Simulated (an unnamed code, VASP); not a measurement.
## Ti in VASP and in the unnamed code

File INCAR:

```
  PREC = Accurate
  ENCUT = 520
  EDIFF = 1E-6
  ISMEAR = 0
  SIGMA = 0.15
  LREAL = F
  LASPH = T
  NELM = 60
  ALGO = Fast
  ISIF = 2
  LWAVE = F
  LCHARG = F
  GGA = CA
  NBANDS = 12
```

Contents of KPOINTS:

```
regular mesh
0
Gamma
  22 22 22
```

POSCAR

```
Ti
1.0
    0.0000000000      1.9964287571      1.8480941004
    1.9964287571      0.0000000000      1.8480941004
    1.9964287571      1.9964287571      0.0000000000
Ti
1
Direct
    0.0000000000      0.0000000000      0.0000000000
```

Input for the unnamed code:

```yaml
crystal:
  lattice:
    - [0.0, 1.9964287571, 1.8480941004]
    - [1.9964287571, 0.0, 1.8480941004]
    - [1.9964287571, 1.9964287571, 0.0]
  atoms:
    - { symbol: Ti, position: [0.0, 0.0, 0.0] }
basis:
  ecutwfc: 520.0
kpoints:
  mp_grid: { grid: [22, 22, 22] }
hamiltonian:
  xc: lda
  pseudopotentials: { kind: paw, paw: { folder: soft_1 } }
scf:
  occupations: { method: gaussian, width: 0.15 }
output:
  forces: true
  stress: true
  eigenvalues: true
```

Alike in both runs: task single point; functional LDA; k mesh 22 × 22 × 22; occupations gaussian, width 0.15 eV; no spin polarisation.

```csv
,VASP,unnamed code
version,VASP 6.6.1,unnamed code
potentials or method,"VASP PAW LDA potentials, release 64 (Ti_sv), cutoff 520 eV","scalar-relativistic, plane waves, PAW"
valence electrons in the cell,12,12
```

|  | VASP | unnamed code | unnamed code less VASP |
| --- | --- | --- | --- |
| gap on the k mesh at the Fermi level (eV) | none | none | - |
| pressure (GPa) | 11.3 | 11.7 | +0.33 |
| traceless stress, the component that is largest in VASP (GPa) | 1.45 | 1.43 | -0.025 |

LDA's correlation is that of Perdew and Zunger in VASP and of Perdew and Wang (1992) in the unnamed code. A gap of «none» marks a metal or a gap that the smearing closes.

How long it took:

|  | VASP | unnamed code |
| --- | --- | --- |
| wall time | not given | 3.1 s |
| run on | 1 core | 1 thread |
| processor | Intel Xeon Platinum 8488C (Sapphire Rapids) | AMD EPYC 9R45 (Zen 5) |
| launch command | `mpirun -np 1 vasp_std > vasp.out` | `dft run input.yaml --threads 1 --pin off --max-ram 2048MiB --backend cpu --events-out ev --progress --plain --runs-dir out` |

Each time is that of a single run on a shared host, so it is rough. A time includes anything else that the run computed. The unnamed code was a development build. These times show the scale of the cost.
